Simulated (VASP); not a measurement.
SnH, 16 atoms in the cell. The typed cell holds 16 atoms: a = 5.339 Å, b = 6.199 Å, c = 9.081 Å, α = 89.94°, β = 89.39°, γ = 90.08°. 

| Quantity | Value |
| --- | --- |
| Program | VASP 6.6.1 |
| Task | single point |
| Functional | PBE |
| Potentials or basis | VASP PAW PBE potentials, release 64 (Sn_d, H) |
| Cutoff | 520 eV |
| k mesh | 4 × 4 × 4 |
| Occupations | gaussian, width 0.2 eV |
| Spin | no spin polarisation |
| Dipole correction | no |
| Further INCAR settings | LREAL = Auto; ALGO = Normal; EDIFF = 1e-06; NBANDS = 74 |

Potentials or basis: VASP PAW PBE potentials, release 64 (Sn_d, H).

Launch:

```sh
$ cat potpaw_PBE.64/Sn_d/POTCAR potpaw_PBE.64/H/POTCAR > POTCAR
$ mpirun -np 1 vasp_std > vasp.out
```

Hardware: 1 thread of Intel(R) Xeon(R) Platinum 8488C (Sapphire Rapids), on a shared host.

Question: Estimate the wall time of this run.

Answer: It took 18 min on 1 thread of Intel(R) Xeon(R) Platinum 8488C (Sapphire Rapids), with other jobs on the host, peak memory 0.65 GiB. Counts: scf iterations 16, k points 36.
